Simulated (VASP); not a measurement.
# Te2PtWS2 (an interface model) in VASP: single point with PBEsol+D4

Aim: the single point of Te2PtWS2 (an interface model) with PBEsol+D4.

Everything below comes from runs of VASP 6.6.1. Logs are shortened: lines on timing, memory, paths and dates and some standing lists are left out, and cuts for length are marked.

## Step 1: The cell of the first run

The cell holds layers of an interface, 6 atoms: a = 3.492 Å, b = 3.492 Å, c = 24.300 Å, α = 90.00°, β = 90.00°, γ = 120.00°.

## Step 2: Single point, PBEsol+D4

Contents of INCAR:

```
SYSTEM = Te2PtWS2
PREC = Accurate
ENCUT = 400
EDIFF = 1E-6
ISMEAR = 0
SIGMA = 0.04
LREAL = .False.
LASPH = .True.
NELM = 120
ALGO = Normal
ISIF = 2
LWAVE = .False.
LCHARG = .False.
LDIPOL = .True.
IDIPOL = 3
DIPOL = 0.5 0.5 0.512
GGA = PS
IVDW = 13
NBANDS = 33
GGA_COMPAT = .False.
NELMDL = -8
```

Contents of KPOINTS:

```
regular mesh
0
Gamma
  12 12 1
  0 0 0
```

Contents of POSCAR:

```
Te2PtWS2
1.0
    3.4915253030      0.0000000000      0.0000000000
   -1.7457626515      3.0237496104      0.0000000000
    0.0000000000      0.0000000000     24.3000000000
Te W S Pt
2 1 2 1
Direct
    0.6666666667      0.3333333333      0.3185378494
    0.6666666667      0.3333333333      0.4673246259
    0.3333333333      0.6666666667      0.3928943846
    0.3333333333      0.6666666667      0.5804626928
    0.6666666667      0.3333333333      0.6825061606
    0.0000000000      0.0000000000      0.6311137929
```

Potentials or basis: VASP PAW PBE potentials, release 64 (Te, W_sv, S, Pt).

Launch:

```
$ cat potpaw_PBE.64/Te/POTCAR potpaw_PBE.64/W_sv/POTCAR potpaw_PBE.64/S/POTCAR potpaw_PBE.64/Pt/POTCAR > POTCAR
$ mpirun -np 1 vasp_std > vasp.out
```

OUTCAR:

```text
SYSTEM = Te2PtWS2
   PREC = Accurate
   ENCUT = 400
   EDIFF = 1E-6
   ISMEAR = 0
   LREAL = .False.
   LASPH = .True.
   NELM = 120
   ISIF = 2
   GGA = PS
   IVDW = 13
   NELMDL = -8

 ion  position               nearest neighbor table
   1  0.667  0.333  0.319-   3 2.71   3 2.71   3 2.71   2 3.62
   2  0.667  0.333  0.467-   3 2.71   3 2.71   3 2.71   1 3.62
   3  0.333  0.667  0.393-   1 2.71   1 2.71   1 2.71   2 2.71   2 2.71   2 2.71
   4  0.333  0.667  0.580-   6 2.36   6 2.36   6 2.36
   5  0.667  0.333  0.683-   6 2.37   6 2.37   6 2.37
   6  0.000  0.000  0.631-   4 2.36   4 2.36   4 2.36   5 2.37   5 2.37   5 2.37

  LATTYP: Found a hexagonal cell.
 ALAT       =     3.4915253030
 C/A-ratio  =     6.9597089785

  Lattice vectors:

 A1 = (   3.4915253030,   0.0000000000,   0.0000000000)
 A2 = (  -1.7457626515,   3.0237496104,   0.0000000000)
 A3 = (   0.0000000000,   0.0000000000,  24.3000000000)

Analysis of symmetry for initial positions (statically):
=====================================================================
 Subroutine PRICEL returns:
 Original cell was already a primitive cell.

 Routine SETGRP: Setting up the symmetry group for a
 hexagonal supercell.

 Subroutine GETGRP returns: Found  6 space group operations
 (whereof  6 operations were pure point group operations)
 out of a pool of 24 trial point group operations.

The static configuration has the point symmetry C_3v.

Analysis of symmetry for dynamics (positions and initial velocities):
=====================================================================
 Subroutine PRICEL returns:
 Original cell was already a primitive cell.

 Routine SETGRP: Setting up the symmetry group for a
 hexagonal supercell.

 Subroutine GETGRP returns: Found  6 space group operations
 (whereof  6 operations were pure point group operations)
 out of a pool of 24 trial point group operations.

The dynamic configuration has the point symmetry C_3v.

 Subroutine INISYM returns: Found  6 space group operations
 (whereof  6 operations are pure point group operations),
 and found     1 'primitive' translations

----------------------------------------------------------------------------------------

                                     Primitive cell

  volume of cell :     256.5472

  direct lattice vectors                    reciprocal lattice vectors
     3.491525303  0.000000000  0.000000000     0.286407777  0.165357607  0.000000000
    -1.745762651  3.023749610  0.000000000     0.000000000  0.330715214  0.000000000
     0.000000000  0.000000000 24.300000000     0.000000000  0.000000000  0.041152263

  length of vectors
     3.491525303  3.491525303 24.300000000     0.330715214  0.330715214  0.041152263

  position of ions in fractional coordinates (direct lattice)
     0.666666667  0.333333333  0.318537849
     0.666666667  0.333333333  0.467324626
     0.333333333  0.666666667  0.392894385
     0.333333333  0.666666667  0.580462693
     0.666666667  0.333333333  0.682506161
     0.000000000  0.000000000  0.631113793

  ion indices of the primitive-cell ions
   primitive index   ion index
                 1           1
                 2           2
                 3           3
                 4           4
                 5           5
                 6           6

----------------------------------------------------------------------------------------

 KPOINTS: regular mesh

Automatic generation of k-mesh.
 Grid dimensions read from file:
 generate k-points for:   12   12    1

 Generating k-lattice:

  Cartesian coordinates                     Fractional coordinates (reciprocal lattice)
     0.023867315  0.013779801  0.000000000     0.083333333  0.000000000  0.000000000
     0.000000000  0.027559601  0.000000000     0.000000000  0.083333333  0.000000000
     0.000000000  0.000000000  0.041152263     0.000000000  0.000000000  1.000000000

  Length of vectors
     0.027559601  0.027559601  0.041152263

  Shift w.r.t. Gamma in fractional coordinates (k-lattice)
     0.000000000  0.000000000  0.000000000

 Subroutine IBZKPT returns following result:
 ===========================================

 Found     19 irreducible k-points:

 Following reciprocal coordinates:
            Coordinates               Weight
  0.000000  0.000000  0.000000      1.000000
  0.083333  0.000000  0.000000      6.000000
  0.166667  0.000000  0.000000      6.000000
  0.250000  0.000000  0.000000      6.000000
  0.333333  0.000000  0.000000      6.000000
  0.416667  0.000000  0.000000      6.000000
[... 11 lines left out ...]
  0.333333  0.250000  0.000000     12.000000
  0.333333  0.333333  0.000000      2.000000
   k-points           NKPTS =     19   k-points in BZ     NKDIM =     19   number of bands    NBANDS=     33
   number of dos      NEDOS =    301   number of ions     NIONS =      6
   total plane-waves  NPLWV =  92160
   dimension x,y,z NGX =    24 NGY =   24 NGZ =  160
   dimension x,y,z NGXF=    48 NGYF=   48 NGZF=  320
   ions per type =               2   1   2   1
   NGX,Y,Z   is equivalent  to a cutoff of  11.43, 11.43, 10.95 a.u.
   NGXF,Y,Z  is equivalent  to a cutoff of  22.85, 22.85, 21.89 a.u.
 SYSTEM =  Te2PtWS2
   PREC   = accura    normal or accurate (medium, high low for compatibility)
   ISTART =      0    job   : 0-new  1-cont  2-samecut
   ICHARG =      2    charge: 1-file 2-atom 10-const
   ISPIN  =      1    spin polarized calculation?
   LNONCOLLINEAR =      F non collinear calculations
   LSORBIT =      F    spin-orbit coupling
   LASPH  =      T    aspherical Exc in radial PAW
   ENCUT  =  400.0 eV  29.40 Ry    5.42 a.u.   5.69  5.69 39.63*2*pi/ulx,y,z
   NELM   =    120;   NELMIN=  2; NELMDL= -8     # of ELM steps
   EDIFF  = 0.1E-05   stopping-criterion for ELM
   LREAL  =      F    real-space projection
   EDIFFG = 0.1E-04   stopping-criterion for IOM
   NSW    =      0    number of steps for IOM
   IBRION =     -1    ionic relax: 0-MD 1-quasi-New 2-CG
   NFREE  =      0    steps in history (QN), initial steepest desc. (CG)
   ISIF   =      2    stress and relaxation
   ISYM   =      2    0-nonsym 1-usesym 2-fastsym
   POTIM  = 0.5000    time-step for ionic-motion
   TEBEG  =    0.0;   TEEND  =   0.0 temperature during run
   PSTRESS=    0.0 pullay stress
   NELECT =      48.0000    total number of electrons
   NUPDOWN=      -1.0000    fix difference up-down
   EMIN   =  10.00;   EMAX   =-10.00  energy-range for DOS
   EFERMI =   0.00;   METHOD = LEGACY
   ISMEAR =     0;   SIGMA  =   0.04  broadening in eV -4-tet -1-fermi 0-gaus
   EFERMI_NEDOS =   21; number of points for ismear=-14 and -15
   IALGO  =     38    algorithm
   IMIX   =      4    mixing-type and parameters
     AMIX     =   0.40;   BMIX     =  1.00
     AMIX_MAG =   1.60;   BMIX_MAG =  1.00
  volume/ion in A,a.u.               =      42.76       288.54
  Fermi-wavevector in a.u.,A,eV,Ry     =   0.936338  1.769423 11.928629  0.876730
  Thomas-Fermi vector in A             =   2.063338
   LORBIT       =      0    0 simple, 1 ext, 2 COOP (PROOUT), +10 PAW based schemes
   GGA     = PS    functional components
   LHFCALC =     F    Hartree Fock is set to
   AEXX    =    0.0000 exact exchange contribution
   IVDW    =    13    specifies the selected vdW correction
   LEPSILON=     F    determine dielectric tensor
   LRPA    =     F    only Hartree local field effects (RPA)
 non-spin polarized calculation
 Gauss-broadening in eV      SIGMA  =   0.04
  energy-cutoff  :      400.00
  volume of cell :      256.55
 maximum number of plane-waves:      4688
 NGX is ok and might be reduce to    24
   NGX = 11   NGY = 11   NGZ = 79

 dipolmoment           0.000000      0.000000     -0.007982 electrons x Angstroem

 number of electron      47.9999992 magnetization

 dipolmoment           0.000000      0.000000      0.034636 electrons x Angstroem

 Free energy of the ion-electron system (eV)
  ---------------------------------------------------
  ext. energy  EPLUGINS =         0.00000000
  ---------------------------------------------------
  free energy    TOTEN  =       -38.00947381 eV

  energy without entropy =      -38.00947381  energy(sigma->0) =      -38.00947381

 E-fermi :   1.5861     XC(G=0):  -5.7855

 val. band max:        1.2468171854   @ k =   0.0833   0.0000   0.0000
 cond. band min:       2.1062754301   @ k =   0.2500   0.2500   0.0000
 fundamental gap:      0.8594582447
 Fermi energy:         1.5860928869

 k-point     1 :       0.0000    0.0000    0.0000
  band No.  band energies     occupation
      1     -72.5884      2.00000
      2     -36.8378      2.00000
      3     -36.7583      2.00000
      4     -36.7583      2.00000
      5     -14.1696      2.00000
      6     -12.1715      2.00000
[... 25 lines left out ...]
     32       5.8107      0.00000
     33       6.2510      0.00000

 k-point     2 :       0.0833    0.0000    0.0000
  band No.  band energies     occupation
      1     -72.5881      2.00000
      2     -36.8361      2.00000
      3     -36.7665      2.00000
      4     -36.7603      2.00000
      5     -14.0759      2.00000
      6     -12.1017      2.00000
[... 25 lines left out ...]
     32       6.0647      0.00000
     33       6.6126      0.00000
[... 574 lines left out ...]
     32       6.6544      0.00000
     33       7.3343      0.00000

 k-point    19 :       0.3333    0.3333    0.0000
  band No.  band energies     occupation
      1     -72.5836      2.00000
      2     -36.8498      2.00000
      3     -36.8359      2.00000
      4     -36.8095      2.00000
      5     -12.1673      2.00000
      6     -11.9592      2.00000
[... 25 lines left out ...]
     32       6.0649      0.00000
     33       7.3849      0.00000

------------------------ aborting loop because EDIFF is reached ----------------------------------------

 vacuum level on the upper side and lower side of the slab       (xc-potential included)         0.071        -0.497

  DFT-D4 for vdW energy calculation

  Edisp (eV):   -1.48416

  FORCE on cell =-STRESS in cart. coord.  units (eV):
  Direction    XX          YY          ZZ          XY          YZ          ZX
  --------------------------------------------------------------------------------------
  -------------------------------------------------------------------------------------
  Total       0.29168     0.29168     0.03942     0.00000     0.00000     0.00000
  in kB       1.82158     1.82158     0.24617     0.00000     0.00000     0.00000
  external pressure =        1.30 kB  Pullay stress =        0.00 kB

 VOLUME and BASIS-vectors are now :
 -----------------------------------------------------------------------------
  energy-cutoff  :      400.00
  volume of cell :      256.55
      direct lattice vectors                 reciprocal lattice vectors
     3.491525303  0.000000000  0.000000000     0.286407777  0.165357607  0.000000000
    -1.745762651  3.023749610  0.000000000     0.000000000  0.330715214  0.000000000
     0.000000000  0.000000000 24.300000000     0.000000000  0.000000000  0.041152263

 POSITION                                       TOTAL-FORCE (eV/Angst)
 -----------------------------------------------------------------------------------
      1.74576      1.00792      7.74047         0.000000      0.000000     -0.035685
      1.74576      1.00792     11.35599        -0.000000      0.000000      0.035228
     -0.00000      2.01583      9.54733         0.000000     -0.000000     -0.004353
     -0.00000      2.01583     14.10524        -0.000000      0.000000      0.026340
      1.74576      1.00792     16.58490         0.000000      0.000000     -0.025656
      0.00000      0.00000     15.33607         0.000000     -0.000000      0.004125
 -----------------------------------------------------------------------------------
    total drift:                                0.000000     -0.000000      0.000429

  FREE ENERGIE OF THE ION-ELECTRON SYSTEM (eV)
  ---------------------------------------------------
  free  energy   TOTEN  =       -39.4936334560 eV

  energy  without entropy=      -39.4936334560  energy(sigma->0) =      -39.49363346

 vacuum level on the upper side and lower side of the slab         6.431         5.859
```

Run time: 4.7 min. Hardware: 1 thread of Intel Xeon (Emerald Rapids), shared host; peak memory 0.36 GiB.

What came out:

```
Free energy                : -39.4936 eV
Largest force              : 0.036 eV/Å
Band gap on the k mesh     : 0.86 eV (least direct gap 1.12 eV)
Dispersion energy per atom : -0.247 eV
```

Forces on the atoms (eV/Å):
```
Te   0.000  0.000 -0.036
Te   0.000  0.000  0.035
W    0.000  0.000 -0.004
S    0.000  0.000  0.026
S    0.000  0.000 -0.026
Pt   0.000  0.000  0.004
```

Caveat: the PAW data sets were made with another functional, which shifts forces and pressure a little; spin-orbit coupling is left out, which moves the levels of the heavy elements.
